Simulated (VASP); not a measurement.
C18N: single point with PBE+D3(BJ)

C18N, a slab with vacuum:

```
CELL_PARAMETERS angstrom
7.39800 0.00000 0.00000
-3.69900 6.40686 0.00000
0.00000 0.00000 12.00000
ATOMIC_POSITIONS crystal
C 0.99207 0.99271 0.09143
C 0.21135 0.10367 0.07492
C 0.99856 0.33667 0.07728
C 0.22105 0.44727 0.07038
C 0.00009 0.66576 0.08159
C 0.22540 0.78219 0.08059
C 0.32731 0.99991 0.08162
C 0.54918 0.11435 0.08543
C 0.32664 0.33046 0.07771
C 0.54222 0.43912 0.08028
C 0.33727 0.67617 0.06903
C 0.55832 0.77522 0.07888
C 0.65579 0.99441 0.10826
C 0.88863 0.11116 0.10560
C 0.66501 0.33079 0.08761
C 0.89115 0.45070 0.09027
C 0.66061 0.66011 0.07275
C 0.87887 0.76772 0.08126
N 0.75827 0.02986 0.21277
```

- Program: VASP 6.6.1
- Task: single point
- Functional: PBE
- Dispersion: D3(BJ)
- Potentials or basis: VASP PAW PBE potentials, release 64 (C, N)
- Cutoff: 520 eV
- k mesh: 2 × 2 × 1
- Occupations: fermi-dirac, width 0.02 eV
- Spin: collinear spin, ferromagnetic start
- Starting moments: [0.0, 0.0, 0.0, 0.0, 0.0, 0.0, 0.0, 0.0, 0.0, 0.0, 0.0, 0.0, 0.0, 0.0, 0.0, 0.0, 0.0, 0.0, 0.28] μB

The largest force is 2.987 eV/Å and the net moment is 0.50 μB per cell. The site moments are C +0.00, -0.00, +0.01, -0.01 (each value once); N +0.37 μB. The valence electrons inside the program's atomic spheres are C 2.62, 2.64, 2.60, 2.66, 2.68, 2.63, 2.61, 2.69 (each value once); N 3.65 and the dispersion energy per atom is -0.089 eV.

Forces on the atoms (eV/Å):
```
C    1.108 -0.887 -1.838
C   -0.536  0.873  1.386
C    0.377  0.517  1.598
C   -0.991 -0.042 -0.102
C   -0.032  1.507  0.256
C   -1.488 -1.224 -0.291
C    0.736  1.001 -0.682
C    0.189 -0.514  0.384
C   -0.527 -0.446 -0.564
C    2.629 -0.381 -0.376
C    1.180 -2.143  0.725
C   -2.287 -0.625 -0.990
C   -0.225 -0.522 -0.562
C    0.017  0.800  0.818
C   -1.798  1.121 -0.107
C    0.319 -2.637 -1.367
C   -0.593  0.048  1.035
C    1.383  2.027  0.379
N    0.539  1.526  0.298
```

Levels at points of the mesh, in eV from the Fermi level:
Spin up:
| k point | band 36 | band 37 | band 38 | band 39 | band 40 | band 41 | band 42 | band 43 |
| --- | --- | --- | --- | --- | --- | --- | --- | --- |
| (0.00, 0.00, 0.00) | -2.66 | -1.20 | -0.49 | 0.19 | 0.23 | 1.51 | 3.50 | 3.76 |
| (0.50, 0.00, 0.00) | -2.36 | -2.21 | -1.04 | -0.52 | 0.96 | 2.21 | 2.60 | 2.94 |
| (0.00, 0.50, 0.00) | -2.36 | -2.19 | -1.12 | -1.04 | 1.59 | 2.24 | 2.59 | 2.71 |
| (0.50, 0.50, 0.00) | -2.36 | -2.16 | -1.20 | -1.00 | 1.68 | 2.25 | 2.62 | 2.76 |
Spin down:
```
           k point  band 35  band 36  band 37  band 38  band 39  band 40  band 41  band 42
(0.00, 0.00, 0.00)    -2.81    -2.60    -0.49    -0.13     0.18     0.42     1.54     3.54
(0.50, 0.00, 0.00)    -2.46    -2.37    -2.20    -0.47     0.13     0.99     2.20     2.57
(0.00, 0.50, 0.00)    -2.45    -2.35    -2.18    -1.00     0.01     1.61     2.30     2.57
(0.50, 0.50, 0.00)    -2.52    -2.29    -2.17    -1.03    -0.01     1.71     2.35     2.61
```

Wall time 18 min on 1 thread of Intel(R) Xeon(R) Platinum 8259CL CPU @ 2.50GHz (Skylake/Cascade Lake), with other jobs on the host, peak memory 0.85 GiB.

Caveat: the k points lie up to 0.49 Å⁻¹ apart; there is no dipole correction, which matters where the two faces differ.
